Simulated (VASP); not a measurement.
A run of VASP 6.6.1 is set up as follows.

Contents of POSCAR:

```
PbF2
1.0
    0.0000000000      3.0854395962      2.9458082836
    3.0854395962      0.0000000000      2.9458082836
    3.0854395962      3.0854395962      0.0000000000
Pb F
1 2
Direct
    0.0000000000      0.0000000000      0.0000000000
    0.2500000000      0.2500000000      0.2500000000
    0.7500000000      0.7500000000      0.7500000000
```

INCAR.step1

```
ALGO = Normal
EDIFF = 1E-5
ENCUT = 660
GGA = PE
GGA_COMPAT = False
ISMEAR = 0
LASPH = True
LCHARG = False
LREAL = False
LWAVE = True
NBANDS = 21
NELM = 120
PREC = Accurate
SIGMA = 0.01
```

File INCAR.step2:

```
ALGO = Normal
EDIFF = 1E-6
ENCUT = 660
GGA_COMPAT = False
ISIF = 2
ISMEAR = 0
ISTART = 1
LASPH = True
LCHARG = False
LMIXTAU = True
LREAL = False
LWAVE = False
METAGGA = R2SCAN
NBANDS = 21
NELM = 120
PREC = Accurate
SIGMA = 0.01
```

File KPOINTS:

```
k-points
0
Gamma
  8 8 8
```

Potentials or basis: VASP PAW PBE potentials, release 64 (Pb_d, F).

The run is started by

```sh
$ cat potpaw_PBE.64/Pb_d/POTCAR potpaw_PBE.64/F/POTCAR > POTCAR
$ cp INCAR.step1 INCAR
$ mpirun -np 1 vasp_std > vasp.out
$ cp INCAR.step2 INCAR
$ mpirun -np 1 vasp_std > vasp.out
```

**Question.** What does it give for the pressure?

**Answer.** -5.2 GPa.

**Question.** What does it give for the band gap on the k mesh?

**Answer.** 4.77 eV (least direct gap 5.03 eV).

Stress tensor (GPa, compression positive):
```
-6.07  0.00  0.00
 0.00 -6.07  0.00
 0.00  0.00 -3.49
```

Caveat: the cell differs from its parent crystal (biaxial xy strain +4.7%); the cell stands under tension; the PAW data sets were made with another functional, which shifts forces and pressure a little; spin-orbit coupling is left out, which moves the levels of the heavy elements. A k mesh can miss the band edges.

Run time: a run of the r2SCAN single point behind this (3 atoms in its input) took 2.3 min (wall time) on one MPI rank of Intel Xeon 6975P-C (Granite Rapids). The host was shared with other jobs, which can slow a run.
